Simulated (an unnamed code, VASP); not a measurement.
# Sr2FeCl in VASP and in the unnamed code

The input INCAR:

```
SYSTEM = Sr2FeCl
  ALGO = Normal
  EDIFF = 1E-7
  EDIFFG = -0.01
  ENCUT = 600
  GGA = PE
  IBRION = 2
  ISIF = 3
  ISMEAR = -1
  LASPH = .TRUE.
  LCHARG = .FALSE.
  LREAL = .FALSE.
  LWAVE = .FALSE.
  NELM = 100
  NSW = 60
  PREC = Accurate
  SIGMA = 0.1
```

Contents of KPOINTS:

```
k-points
0
G
  8 8 8
  0 0 0
```

POSCAR

```
Sr2FeCl
1.0
    1.9567720000      3.3892220000      0.0000000000
   -1.9567720000      3.3892220000      0.0000000000
    0.0000000000     -2.2594820000      7.0105840000
Fe Cl Sr
1 1 2
Direct
    0.5000000000      0.5000000000      0.5000000000
    0.0000000000      0.0000000000      0.0000000000
    0.2308000000      0.2308000000      0.6924000000
    0.7692000000      0.7692000000      0.3076000000
```

Input for the unnamed code:

```yaml
crystal:
  lattice:
    - [1.956772, 3.389222, 0.0]
    - [-1.956772, 3.389222, 0.0]
    - [0.0, -2.259482, 7.010584]
  atoms:
    - { symbol: Fe, position: [0.5, 0.5, 0.5] }
    - { symbol: Cl, position: [0.0, 0.0, 0.0] }
    - { symbol: Sr, position: [0.2308, 0.2308, 0.6924] }
    - { symbol: Sr, position: [0.7692, 0.7692, 0.3076] }
  symmetry: { tolerance: 0.0003 }
kpoints:
  mp_grid: { grid: [8, 8, 8], shift: [0, 0, 0] }
magnetization:
  spin_polarized: false
scf:
  occupations: { method: fermi_dirac }
  mixing: { algorithm: msr1, beta: 0.05, ndim: 8 }
hamiltonian:
  pseudopotentials: { kind: paw }
  xc: pbe
basis:
  ecutwfc: 420
output:
  forces: true
  stress: true
  eigenvalues: true
relax:
  max_steps: 40
  cell: {}
```

Alike in both runs: task relaxation of cell and atoms; functional PBE; k mesh 8 × 8 × 8; no spin polarisation.

|  | VASP | unnamed code |
| --- | --- | --- |
| version | VASP 6.6.1 | unnamed code |
| potentials or method | VASP PAW PBE potentials, release 64 (Fe, Cl, Sr_sv), cutoff 600 eV | PAW plane waves |
| occupations | fermi-dirac, width 0.1 eV | fermi-dirac |
| valence electrons in the cell | 35 | 43 |

|  | VASP | unnamed code | unnamed code less VASP |
| --- | --- | --- | --- |
| gap on the k mesh at the Fermi level, each at its own relaxed structure (eV) | none | none | - |
| relaxed volume (Å³/atom) | 28.63 | 28.55 | -0.074 |
| relaxed cell length with the largest relative difference (Å) | 4.016 | 4.010 | -0.0062 |

A gap of «none» marks a metal or a gap that the smearing closes. VASP's potentials hold 35 valence electrons a cell and the unnamed code's 43, so a difference there can come from the potentials and not from the codes. The unnamed code's warnings: structure snapped to symmetry.

Noted on VASP's run: the volume moved by over 15 %.

Run times:

- unnamed code: 65 s of wall time on 1 thread of an Intel Xeon 6975P-C (Granite Rapids), started by `dft run input.yaml --threads 1 --pin off --max-ram 2560MiB --backend cpu --events-out ev --progress --plain --runs-dir out`.

Each run was timed once on a host shared with other jobs, which can slow it. The unnamed code's time covers its whole relaxation, of 11 steps. The unnamed code was a development build.
